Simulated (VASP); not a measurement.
A run of VASP 6.6.1 is set up as follows.

INCAR

```
SYSTEM = HfN
  PREC = Accurate
  ENCUT = 600
  EDIFF = 1E-6
  ISMEAR = 1
  SIGMA = 0.1
  LREAL = .False.
  LASPH = .True.
  NELM = 120
  ALGO = Normal
  ISIF = 2
  LWAVE = .False.
  LCHARG = .False.
  GGA = PE
  NBANDS = 14
  GGA_COMPAT = .False.
```

File KPOINTS:

```
regular mesh
0
Gamma
  13 13 13
  0 0 0
```

Contents of POSCAR:

```
HfN
1.0
    0.0000000000      2.2598734814      2.2598734814
    2.2598734814      0.0000000000      2.2598734814
    2.2598734814      2.2598734814      0.0000000000
Hf N
1 1
Direct
    0.0000000000      0.0000000000      0.0000000000
    0.5000000000      0.5000000000      0.5000000000
```

Potentials or basis: VASP PAW PBE potentials, release 64 (Hf_pv, N).

Command:

```sh
$ cat potpaw_PBE.64/Hf_pv/POTCAR potpaw_PBE.64/N/POTCAR > POTCAR
$ mpirun -np 1 vasp_std > vasp.out
```

Q: Estimate the pressure.

A: 2.6 GPa.

Q: Predict the band gap on the k mesh.

A: Zero (an odd number of electrons rules out a gap without spin polarisation).

Caveat: spin-orbit coupling is left out, which moves the levels of the heavy elements; an odd number of electrons without spin polarisation forces a metal; a magnetic or distorted state may lie lower.

The PBE single point behind this (2 atoms in its input) took 44 s (wall time) on one MPI rank of Intel Xeon 8481C. The host was shared, so the time is rough.
